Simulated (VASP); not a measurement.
# Ga4S (Pm-3m) in VASP: single point with PBE

Aim: the single point of Ga4S with PBE.

All numbers are computed with VASP 6.6.1; they aren't measurements. Logs are shortened: lines on timing, memory, paths and dates and some standing lists are left out, and cuts for length are marked.

## (1) The cell of the first run

The structure is cubic, space group Pm-3m (No. 221). The conventional cell has a = 4.640 Å, b = 4.640 Å, c = 4.640 Å, α = 90.00°, β = 90.00°, γ = 90.00°. Within 4.3 Å of Ga (site symmetry m-3m) lie 12 Ga at 3.28 Å and 8 S at 4.02 Å. Ga (site symmetry 4/mmm) has 2 S at 2.32 Å within 3.1 Å. Within 3.1 Å of S (site symmetry m-3m) lie 6 Ga at 2.32 Å.

The cell was generated, and may not be a known phase.

## (2) Single point, PBE

INCAR

```
ALGO     = Normal         # electronic algorithm
EDIFF    = 1E-6           # SCF threshold, eV
ENCUT    = 500            # plane-wave cutoff, eV
GGA      = PE             # functional
GGA_COMPAT= F            
ISIF     = 2              # what is computed and relaxed
ISMEAR   = 0              # smearing method
LASPH    = T              # aspherical terms in the spheres
LCHARG   = F              # write CHGCAR
LREAL    = F              # projectors in reciprocal space
LWAVE    = F              # write WAVECAR
NBANDS   = 37             # bands
NELM     = 120            # most SCF steps
PREC     = Accurate       # precision mode
SIGMA    = 0.1            # smearing width, eV
```

KPOINTS

```
k-points
0
Gamma
  4 4 4
```

POSCAR

```
Ga4S
1.0
    4.6404180500      0.0000000000      0.0000000000
    0.0000000000      4.6404180500      0.0000000000
    0.0000000000      0.0000000000      4.6404180500
Ga S
4 1
Direct
    0.0000000000      0.0000000000      0.0000000000
    0.5000000000      0.5000000000      0.0000000000
    0.5000000000      0.0000000000      0.5000000000
    0.0000000000      0.5000000000      0.5000000000
    0.5000000000      0.5000000000      0.5000000000
```

Potentials or basis: VASP PAW PBE potentials, release 64 (Ga_d, S).

Command:

```sh
$ cat potpaw_PBE.64/Ga_d/POTCAR potpaw_PBE.64/S/POTCAR > POTCAR
$ mpirun -np 1 vasp_std > vasp.out
```

OUTCAR:

```text
EDIFF = 1E-6
   ENCUT = 500
   GGA = PE
   ISIF = 2
   ISMEAR = 0
   LASPH = T
   LREAL = F
   NELM = 120
   PREC = Accurate

 ion  position               nearest neighbor table
   1  0.000  0.000  0.000-
   2  0.500  0.500  0.000-   5 2.32   5 2.32
   3  0.500  0.000  0.500-   5 2.32   5 2.32
   4  0.000  0.500  0.500-   5 2.32   5 2.32
   5  0.500  0.500  0.500-   2 2.32   3 2.32   4 2.32   2 2.32   3 2.32   4 2.32

  LATTYP: Found a simple cubic cell.
 ALAT       =     4.6404180500

  Lattice vectors:

 A1 = (   4.6404180500,   0.0000000000,   0.0000000000)
 A2 = (   0.0000000000,   4.6404180500,   0.0000000000)
 A3 = (   0.0000000000,   0.0000000000,   4.6404180500)

Analysis of symmetry for initial positions (statically):
=====================================================================
 Subroutine PRICEL returns:
 Original cell was already a primitive cell.

 Routine SETGRP: Setting up the symmetry group for a
 simple cubic supercell.

 Subroutine GETGRP returns: Found 48 space group operations
 (whereof 48 operations were pure point group operations)
 out of a pool of 48 trial point group operations.

The static configuration has the point symmetry O_h .

Analysis of symmetry for dynamics (positions and initial velocities):
=====================================================================
 Subroutine PRICEL returns:
 Original cell was already a primitive cell.

 Routine SETGRP: Setting up the symmetry group for a
 simple cubic supercell.

 Subroutine GETGRP returns: Found 48 space group operations
 (whereof 48 operations were pure point group operations)
 out of a pool of 48 trial point group operations.

The dynamic configuration has the point symmetry O_h .

 Subroutine INISYM returns: Found 48 space group operations
 (whereof 48 operations are pure point group operations),
 and found     1 'primitive' translations

----------------------------------------------------------------------------------------

                                     Primitive cell

  volume of cell :      99.9243

  direct lattice vectors                    reciprocal lattice vectors
     4.640418050  0.000000000  0.000000000     0.215497826  0.000000000  0.000000000
     0.000000000  4.640418050  0.000000000     0.000000000  0.215497826  0.000000000
     0.000000000  0.000000000  4.640418050     0.000000000  0.000000000  0.215497826

[... 73 lines left out ...]
   NELM   =    120;   NELMIN=  2; NELMDL= -5     # of ELM steps
   EDIFF  = 0.1E-05   stopping-criterion for ELM
   LREAL  =      F    real-space projection
   EDIFFG = 0.1E-04   stopping-criterion for IOM
   NSW    =      0    number of steps for IOM
   IBRION =     -1    ionic relax: 0-MD 1-quasi-New 2-CG
   NFREE  =      0    steps in history (QN), initial steepest desc. (CG)
   ISIF   =      2    stress and relaxation
   ISYM   =      2    0-nonsym 1-usesym 2-fastsym
   POTIM  = 0.5000    time-step for ionic-motion
   TEBEG  =    0.0;   TEEND  =   0.0 temperature during run
   PSTRESS=    0.0 pullay stress
   NELECT =      58.0000    total number of electrons
   NUPDOWN=      -1.0000    fix difference up-down
   EMIN   =  10.00;   EMAX   =-10.00  energy-range for DOS
   EFERMI =   0.00;   METHOD = LEGACY
   ISMEAR =     0;   SIGMA  =   0.10  broadening in eV -4-tet -1-fermi 0-gaus
   EFERMI_NEDOS =   21; number of points for ismear=-14 and -15
   IALGO  =     38    algorithm
   IMIX   =      4    mixing-type and parameters
     AMIX     =   0.40;   BMIX     =  1.00
     AMIX_MAG =   1.60;   BMIX_MAG =  1.00
  volume/ion in A,a.u.               =      19.98       134.86
  Fermi-wavevector in a.u.,A,eV,Ry     =   1.365611  2.580631 25.373421  1.864894
  Thomas-Fermi vector in A             =   2.491824
   LORBIT       =      0    0 simple, 1 ext, 2 COOP (PROOUT), +10 PAW based schemes
   GGA     = PE    functional components
   LHFCALC =     F    Hartree Fock is set to
   AEXX    =    0.0000 exact exchange contribution
   IVDW    =     0    specifies the selected vdW correction
   LEPSILON=     F    determine dielectric tensor
   LRPA    =     F    only Hartree local field effects (RPA)
 non-spin polarized calculation
 Gauss-broadening in eV      SIGMA  =   0.10
  energy-cutoff  :      500.00
  volume of cell :       99.92
 maximum number of plane-waves:      2560
 NGX is ok and might be reduce to    36

 number of electron      57.9999973 magnetization

 Free energy of the ion-electron system (eV)
  ---------------------------------------------------
  ext. energy  EPLUGINS =         0.00000000
  ---------------------------------------------------
  free energy    TOTEN  =       -13.69850962 eV

  energy without entropy =      -13.67704767  energy(sigma->0) =      -13.68777865

 E-fermi :   5.2701     XC(G=0): -10.4436

 val. band max:        5.2217180868   @ k =   0.5000   0.2500   0.0000
 cond. band min:       5.2783181631   @ k =   0.2500   0.0000   0.0000
 fundamental gap:      0.0566000762
 Fermi energy:         5.2701387070

 k-point     1 :       0.0000    0.0000    0.0000
  band No.  band energies     occupation
      1     -11.7205      2.00000
      2      -9.8756      2.00000
      3      -9.8756      2.00000
      4      -9.8756      2.00000
      5      -9.8179      2.00000
      6      -9.8179      2.00000
[... 389 lines left out ...]
     36      11.6761      0.00000
     37      11.6761      0.00000

------------------------ aborting loop because EDIFF is reached ----------------------------------------

  FORCE on cell =-STRESS in cart. coord.  units (eV):
  Direction    XX          YY          ZZ          XY          YZ          ZX
  --------------------------------------------------------------------------------------
  -------------------------------------------------------------------------------------
  Total        5.1848461      5.1848461      5.1848461      0.0000000     -0.0000000      0.0000000
  in kB       83.1333214     83.1333214     83.1333214      0.0000000     -0.0000000      0.0000000
  external PRESSURE =      83.1333214 kB  Pullay stress =       0.0000000 kB

 VOLUME and BASIS-vectors are now :
 -----------------------------------------------------------------------------
  energy-cutoff  :      500.00
  volume of cell :       99.92
      direct lattice vectors                 reciprocal lattice vectors
     4.640418050  0.000000000  0.000000000     0.215497826  0.000000000  0.000000000
     0.000000000  4.640418050  0.000000000     0.000000000  0.215497826  0.000000000
     0.000000000  0.000000000  4.640418050     0.000000000  0.000000000  0.215497826

 POSITION                                       TOTAL-FORCE (eV/Angst)
 -----------------------------------------------------------------------------------
      0.00000      0.00000      0.00000         0.000000      0.000000      0.000000
      2.32021      2.32021      0.00000         0.000000      0.000000      0.000000
      2.32021      0.00000      2.32021         0.000000      0.000000      0.000000
      0.00000      2.32021      2.32021         0.000000      0.000000      0.000000
      2.32021      2.32021      2.32021         0.000000      0.000000      0.000000
 -----------------------------------------------------------------------------------
    total drift:                                0.000000      0.000000      0.000000

  FREE ENERGIE OF THE ION-ELECTRON SYSTEM (eV)
  ---------------------------------------------------
  free  energy   TOTEN  =       -13.6985096184 eV

  energy  without entropy=      -13.6770476741  energy(sigma->0) =      -13.68777865
```

OSZICAR:

```text
N       E                     dE             d eps       ncg     rms          rms(c)
DAV:   1     0.461275329913E+03    0.46128E+03   -0.27951E+04   782   0.269E+03
DAV:   2     0.516017174087E+02   -0.40967E+03   -0.40009E+03   780   0.568E+02
DAV:   3    -0.102364233763E+02   -0.61838E+02   -0.59680E+02   860   0.164E+02
DAV:   4    -0.138749451453E+02   -0.36385E+01   -0.36073E+01   970   0.387E+01
DAV:   5    -0.139733455660E+02   -0.98400E-01   -0.98147E-01   921   0.554E+00    0.170E+01
DAV:   6    -0.137067503691E+02    0.26660E+00   -0.69010E-01  1069   0.840E+00    0.102E+01
DAV:   7    -0.137055852251E+02    0.11651E-02   -0.31311E-01  1044   0.428E+00    0.621E-01
DAV:   8    -0.136977913848E+02    0.77938E-02   -0.74553E-02   965   0.274E+00    0.686E-01
DAV:   9    -0.136986454798E+02   -0.85410E-03   -0.13293E-02   929   0.631E-01    0.184E-01
DAV:  10    -0.136984715127E+02    0.17397E-03   -0.10448E-03  1025   0.243E-01    0.984E-02
DAV:  11    -0.136985078018E+02   -0.36289E-04   -0.28750E-04   868   0.978E-02    0.366E-02
DAV:  12    -0.136985095888E+02   -0.17871E-05   -0.14212E-05   958   0.229E-02    0.213E-02
DAV:  13    -0.136985096184E+02   -0.29606E-07   -0.18691E-06   684   0.962E-03
   1 F= -.13698510E+02 E0= -.13687779E+02  d E =-.214619E-01
```

Wall time 34 s (1 thread of Intel Xeon 8481C, shared host); peak memory 0.21 GiB.

Results:

- Free energy: -13.6985 eV
- Pressure: 8.3 GPa
- Band gap on the k mesh: zero (bands 29 and 30 overlap by 2.64 eV)

Caveat: the cell stands under pressure.

The gap in the log of VASP goes by the Fermi energy; the results here count the filled bands.